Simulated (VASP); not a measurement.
Input of a VASP 6.6.1 run:

The input INCAR:

```
PREC = Accurate
ENCUT = 510
EDIFF = 1E-6
ISMEAR = -1
SIGMA = 0.02
LREAL = F
LASPH = T
NELM = 120
ALGO = Normal
ISIF = 2
LWAVE = F
LCHARG = F
GGA = PE
NBANDS = 21
GGA_COMPAT = F
```

File KPOINTS:

```
regular mesh
0
Gamma
  8 8 8
```

File POSCAR:

```
GaAs
1.0
    0.1100864723      2.8298481639      2.8298481639
    2.8298481639      0.1100864723      2.8298481639
    2.8298481639      2.8298481639      0.1100864723
Ga As
1 1
Direct
    0.0028271309      0.0028271309      0.0028271309
    0.2471728691      0.2471728691      0.2471728691
```

Potentials or basis: VASP PAW PBE potentials, release 64 (Ga_d, As_d).

Launch:

```bash
$ cat potpaw_PBE.64/Ga_d/POTCAR potpaw_PBE.64/As_d/POTCAR > POTCAR
$ mpirun -np 1 vasp_std > vasp.out
```

What does it give for the band gap on the k mesh?

0.60 eV.

Predict the largest force.

0.042 eV/Å.

Predict the pressure.

8.2 GPa.

Forces in eV/Å, atoms in the order of the input:
```
Ga   0.024  0.024  0.024
As  -0.024 -0.024 -0.024
```

Caveat: the cell differs from its parent crystal (epitaxial 111 strain -4.0%); the cell stands under pressure; semilocal functionals underestimate gaps, and a narrow one can read as zero. A k mesh can miss the band edges.

The PBE single point behind this (2 atoms in its input) took 41 s (wall time) on one MPI rank of Intel Xeon Platinum 8259CL (Skylake/Cascade Lake). The host was shared with other jobs, which can slow a run.
